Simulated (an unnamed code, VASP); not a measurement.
**One calculation of TaN, two programs**

```
CELL_PARAMETERS angstrom
5.19963 0.00000 0.00000
-2.59981 4.50301 0.00000
0.00000 0.00000 2.82305
ATOMIC_POSITIONS crystal
Ta 0.33333 0.66667 0.50000
Ta 0.66667 0.33333 0.50000
Ta 0.00000 0.00000 0.00000
N 0.39209 0.00000 0.00000
N 0.60791 0.60791 0.00000
N 0.00000 0.39209 0.00000
```

Change from the starting cell: strain along c alone, the other axes held, atoms relaxed: -3.0 %.

Alike in both runs: functional r2SCAN; k mesh 12 × 12 × 12; occupations gaussian, width 0.1 eV; no spin polarisation.

The unnamed code relaxed the structure, and its values are those at the end. VASP's run is a single point on that final structure, the one shown.

|  | VASP | unnamed code |
| --- | --- | --- |
| version | VASP 6.6.1 | unnamed code |
| potentials or method | VASP PAW PBE potentials, release 64 (Ta_sv_GW, N) | scalar-relativistic, plane waves, PAW |
| plane-wave cutoff (eV) | 770 | 500 |
| valence electrons in the cell | 54 | 54 |

|  | VASP | unnamed code | unnamed code less VASP |
| --- | --- | --- | --- |
| gap on the k mesh at the Fermi level (eV) | none | none | - |
| pressure (GPa) | 11.7 | 11.5 | -0.27 |
| rms of the force components (eV/Å) | 0.003 | 0.002 | -0.0015 |

VASP's potentials were made for PBE, not for r2SCAN. A gap of «none» marks a metal or a gap that the smearing closes. The functional is the same, so the differences come from potentials, cutoffs and numerics. The unnamed code's warnings: stress scf threshold loose.

Neither program's run includes spin-orbit coupling.

Run times:

|  | unnamed code | VASP |
| --- | --- | --- |
| wall time | 84 s | not given |
| run on | 1 thread | 1 core |
| processor | Intel Xeon Platinum 8488C (Sapphire Rapids) | Intel Xeon 6975P-C (Granite Rapids) |
| launch command | `dft run input.yaml --threads 1 --pin off --max-ram 2560MiB --backend cpu --events-out ev --progress --plain --runs-dir out` | `mpirun -np 1 vasp_std > vasp.out` |

Each run was timed once on a host shared with other jobs, which can slow it. The unnamed code's time covers its whole relaxation, of 2 steps. The unnamed code was a development build. These times show the scale of the cost.
